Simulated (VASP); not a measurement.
Here is a VASP 6.6.1 calculation.

The input INCAR:

```
SYSTEM = CO2
PREC     = Accurate       ! precision mode
ENCUT    = 520            ! plane-wave cutoff, eV
EDIFF    = 1E-6           ! SCF threshold, eV
ISMEAR   = 0              ! smearing method
SIGMA    = 0.01           ! smearing width, eV
LREAL    = .FALSE.        ! projectors in reciprocal space
LASPH    = .TRUE.         ! aspherical terms in the spheres
NELM     = 60             ! most SCF steps
ALGO     = Normal         ! electronic algorithm
ISIF     = 2              ! what is computed and relaxed
LWAVE    = .FALSE.        ! write WAVECAR
LCHARG   = .TRUE.         ! write CHGCAR
GGA      = PE             ! functional
LELF     = .TRUE.         ! ELF
LVHAR    = .TRUE.       
NBANDS   = 25             ! bands
```

KPOINTS

```
Automatic mesh
0
G
  8 8 8
  0 0 0
```

The input POSCAR:

```
CO2
1.0
   -2.0209638620      2.0209638620      3.0508233086
    2.0209638620     -2.0209638620      3.0508233086
    2.0209638620      2.0209638620     -3.0508233086
C O
2 4
Direct
    0.0000000000      0.0000000000      0.0000000000
    0.7500000000      0.2500000000      0.5000000000
    0.3750000000      0.2893442463      0.4143442463
    0.7106557537      0.1250000000      0.0856557537
    0.8750000000      0.9606557537      0.5856557537
    0.0393442463      0.6250000000      0.9143442463
```

Potentials or basis: VASP PAW PBE potentials, release 64 (C, O).

The run is started by

```bash
$ cat potpaw_PBE.64/C/POTCAR potpaw_PBE.64/O/POTCAR > POTCAR
$ mpirun -np 1 vasp_std > vasp.out
```

Task: What does it give for the band gap on the k mesh?

Result: 7.35 eV (least direct gap 7.69 eV).

Task: What does it give for the largest force?

Result: 0.651 eV/Å.

Task: Predict the pressure.

Result: -12.1 GPa.

Stress tensor (GPa, compression positive):
```
-12.31   0.00   0.00
  0.00 -12.31   0.00
  0.00   0.00 -11.57
```

Caveat: the cell stands under tension. Expect the measured gap to be larger: semilocal functionals such as PBE lack the derivative discontinuity.

Run time: the PBE single point behind this (6 atoms in its input) needed 26 s (wall time) on one MPI rank of Intel Xeon 6975P-C (Granite Rapids). The host was shared with other jobs.
